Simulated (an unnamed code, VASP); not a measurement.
# One calculation of Mg5CdO6, two programs

Contents of POSCAR:

```
Mg5CdO6
1.0
    3.0966278000      0.0000000000      0.0000000000
    0.0000000000      3.0966278000      0.0000000000
    0.0000000000      0.0000000000     13.1208840000
Mg Cd O
5 1 6
Direct
    0.0000000000      0.0000000000      0.0000000000
    0.5000000000      0.5000000000      0.1587650000
    0.0000000000      0.0000000000      0.3200280000
    0.0000000000      0.0000000000      0.6799720000
    0.5000000000      0.5000000000      0.8412350000
    0.5000000000      0.5000000000      0.5000000000
    0.0000000000      0.0000000000      0.1593710000
    0.5000000000      0.5000000000      0.3171830000
    0.0000000000      0.0000000000      0.5000000000
    0.5000000000      0.5000000000      0.6828170000
    0.0000000000      0.0000000000      0.8406290000
    0.5000000000      0.5000000000      0.0000000000
```

Contents of INCAR.step1:

```
PREC = Accurate ; ENCUT = 520
ISMEAR = 0 ; SIGMA = 0.02
LREAL = False ; LASPH = True
NELM = 60 ; NBANDS = 41
GGA = PE ; ALGO = Normal
EDIFF = 1E-4 ; LWAVE = True
LCHARG = False
```

INCAR.step2

```
PREC = Accurate ; ENCUT = 520
EDIFF = 1E-6 ; ISMEAR = 0
SIGMA = 0.02 ; LREAL = False
LASPH = True ; NELM = 60
ALGO = Normal ; ISIF = 2
LWAVE = False ; LCHARG = True
METAGGA = R2SCAN ; LMIXTAU = True
LELF = True ; LVHAR = True
NBANDS = 41 ; ISTART = 1
```

The input KPOINTS:

```
Automatic mesh
0
Gamma
  10 10 2
```

Input for the unnamed code:

```yaml
crystal:
  lattice:
    - [3.0966278, 0.0, 0.0]
    - [0.0, 3.0966278, 0.0]
    - [0.0, 0.0, 13.120884]
  atoms:
    - { symbol: Mg, position: [0.0, 0.0, 0.0] }
    - { symbol: Mg, position: [0.5, 0.5, 0.158765] }
    - { symbol: Mg, position: [0.0, 0.0, 0.320028] }
    - { symbol: Mg, position: [0.0, 0.0, 0.679972] }
    - { symbol: Mg, position: [0.5, 0.5, 0.841235] }
    - { symbol: Cd, position: [0.5, 0.5, 0.5] }
    - { symbol: O, position: [0.0, 0.0, 0.159371] }
    - { symbol: O, position: [0.5, 0.5, 0.317183] }
    - { symbol: O, position: [0.0, 0.0, 0.5] }
    - { symbol: O, position: [0.5, 0.5, 0.682817] }
    - { symbol: O, position: [0.0, 0.0, 0.840629] }
    - { symbol: O, position: [0.5, 0.5, 0.0] }
basis:
  ecutwfc: 500
kpoints:
  mp_grid: { grid: [10, 10, 2] }
  band_path:
    path:
      - [[0.0, 0.0, 0.0], [0.0, 0.5, 0.0], [0.5, 0.5, 0.0], [0.0, 0.0, 0.0], [0.0, 0.0, 0.5], [0.0, 0.5, 0.5], [0.5, 0.5, 0.5], [0.0, 0.0, 0.5]]
      - [[0.0, 0.5, 0.0], [0.0, 0.5, 0.5]]
      - [[0.5, 0.5, 0.0], [0.5, 0.5, 0.5]]
    npoints: 10
hamiltonian:
  xc: r2scan
scf:
  occupations: { method: gaussian, width: 0.02 }
  n_extra_bands: 30
output:
  forces: true
  stress: true
  eigenvalues: true
  populations: true
  dos: { projected: true, de: 0.02, nscf_kmesh: { grid: [15, 15, 3] } }
  bader: false
  write_density: true
  write_potential: true
  elf: true
  volumetric_format: npy
```

Alike in both runs: task single point; functional r2SCAN; k mesh 10 × 10 × 2; occupations gaussian, width 0.02 eV; no spin polarisation.

|  | VASP | unnamed code |
| --- | --- | --- |
| version | VASP 6.6.1 | unnamed code |
| potentials or method | VASP PAW PBE potentials, release 64 (Mg, Cd, O) | scalar-relativistic, plane waves, PAW |
| plane-wave cutoff (eV) | 520 | 500 |
| valence electrons in the cell | 58 | 106 |

The unnamed code gave:

```
gap on the k mesh at the Fermi level (eV)                     : 2.00
least direct gap on the mesh (eV)                             : 3.43
pressure (GPa)                                                : -5.1
traceless stress, the component that is largest in VASP (GPa) : 0.02
rms of the force components (eV/Å)                            : 0.018
```

**Question.** Which values does VASP return?

**Answer.** gap on the k mesh at the Fermi level (eV): 1.97; least direct gap on the mesh (eV): 3.40; pressure (GPa): -5.4; traceless stress, the component that is largest in VASP (GPa): -0.26; rms of the force components (eV/Å): 0.024.

VASP's potentials were made for PBE, not for r2SCAN. Atom by atom the forces differ by 0.015 eV/Å (rms over components). The functional is the same, so the differences come from potentials, cutoffs and numerics. VASP's potentials hold 58 valence electrons a cell and the unnamed code's 106, so a difference there can come from the potentials and not from the codes.

How long it took:

|  | unnamed code | VASP |
| --- | --- | --- |
| wall time | 35 s | not given |
| run on | 4 threads | 1 core |
| processor | Intel Xeon Platinum 8259CL (Skylake/Cascade Lake) | AMD EPYC 9R45 (Zen 5) |
| launch command | `dft run input.yaml --threads 4 --pin off --max-ram 8192MiB --backend cpu --events-out ev --progress --plain --runs-dir out` | `mpirun -np 1 vasp_std > vasp.out` |

Each time is that of a single run on a shared host, so it is rough. A time includes anything else that the run computed. The unnamed code was a development build.
